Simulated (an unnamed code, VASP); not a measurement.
## BaTe: VASP beside the unnamed code

The input INCAR:

```
ALGO = Normal
EDIFF = 1E-6
ENCUT = 520
GGA = PS
ISIF = 2
ISMEAR = 0
LASPH = T
LCHARG = F
LREAL = F
LWAVE = F
NBANDS = 15
NELM = 80
PREC = Accurate
SIGMA = 0.01
```

KPOINTS

```
k-points
0
Gamma
  6 6 6
```

File POSCAR:

```
BaTe
1.0
    0.0000000000      3.4713739228      3.4713739228
    3.4713739228      0.0000000000      3.4713739228
    3.4713739228      3.4713739228      0.0000000000
Ba Te
1 1
Direct
    0.0000000000      0.0000000000      0.0000000000
    0.5000000000      0.5000000000      0.5000000000
```

Input for the unnamed code:

```yaml
crystal:
  lattice:
    - [0.0, 3.47137392281, 3.47137392281]
    - [3.47137392281, 0.0, 3.47137392281]
    - [3.47137392281, 3.47137392281, 0.0]
  atoms:
    - { symbol: Ba, position: [0.0, 0.0, 0.0] }
    - { symbol: Te, position: [0.5, 0.5, 0.5] }
kpoints:
  mp_grid: { grid: [6, 6, 6] }
scf:
  occupations: { method: fixed }
hamiltonian:
  xc: pbesol
  pseudopotentials: { kind: paw }
output:
  forces: true
  stress: true
  eigenvalues: true
  eigenstates:
    nscf_kmesh: { grid: [10, 10, 10] }
    de_dk: true
    e_range: [-9, 11.46372907262]
  optics:
    e_range: [0, 30]
    de: 0.2
    sigma: 0.25
    bands: { spectra_wanted_up_to: 30 }
    nscf_kmesh: { grid: [10, 10, 10] }
checkpoint:
  write: ck
  write_wavefunctions: false
```

Alike in both runs: task single point; functional PBEsol; k mesh 6 × 6 × 6; no spin polarisation.

```csv
,VASP,unnamed code
version,VASP 6.6.1,unnamed code
potentials or method,"VASP PAW PBE potentials, release 64 (Ba_sv, Te)","PAW with the unnamed code's default frozen-core files, scalar-relativistic"
plane-wave cutoff (eV),520,420
occupations,"gaussian, width 0.01 eV",fixed
valence electrons in the cell,16,26
```

VASP gave:

```
gap on the k mesh at the Fermi level (eV) : 1.37
pressure (GPa)                            : 0.4
```

Which values does the unnamed code return?

gap on the k mesh at the Fermi level (eV): 1.46; pressure (GPa): 0.0.

VASP's potentials were made for PBE, not for PBEsol. VASP's potentials hold 16 valence electrons a cell and the unnamed code's 26, so a difference there can come from the potentials and not from the codes.

Spin-orbit coupling is off throughout.

Time and hardware:

- unnamed code: 66 s of wall time on 1 thread of an Arm Neoverse V1, started by `dft run input.yaml --threads 1 --pin off --max-ram 3072MiB --backend cpu --events-out ev --progress --plain --runs-dir out`.

Each run was timed once on a shared host, so it is rough. A run may also have computed things that aren't shown. The unnamed code was a development build. These times show the scale of the cost.
